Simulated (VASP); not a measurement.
## Ir: single point with PBE

Ir:

```xyz
1
Lattice="0.0000 1.9353 1.9353 1.9353 0.0000 1.9353 1.9353 1.9353 0.0000" Properties=species:S:1:pos:R:3 pbc="T T T"
Ir    0.0000    0.0000    0.0000
```

```
Program                : VASP 6.6.1
Task                   : single point
Functional             : PBE
Potentials or basis    : VASP PAW PBE potentials, release 64 (Ir)
Cutoff                 : 500 eV
k mesh                 : 18 × 18 × 18
Occupations            : gaussian, width 0.1 eV
Spin                   : no spin polarisation
Dipole correction      : no
Further INCAR settings : ALGO = Normal; EDIFF = 1e-06; NBANDS = 10
```

| Property | Result |
| --- | --- |
| Pressure | 0.5 GPa |
| Band gap on the k mesh | zero (an odd number of electrons rules out a gap without spin polarisation) |

Levels at points of the mesh, in eV from the Fermi level:
```csv
k point,band 1,band 2,band 3,band 4,band 5,band 6,band 7,band 8
"(0.00, 0.00, 0.00)",-10.89,-3.77,-3.77,-3.77,-1.19,-1.19,14.34,19.78
"(0.50, 0.00, 0.00)",-7.88,-3.87,-3.87,-0.73,0.82,0.82,6.99,13.88
"(0.50, 0.50, 0.00)",-7.67,-7.11,0.79,1.38,1.38,1.67,10.15,11.56
```

Wall time 21 s on 1 thread of Intel Xeon 8481C (shared host), peak memory 0.15 GiB.

Caveat: spin-orbit coupling is left out, which moves the levels of the heavy elements.
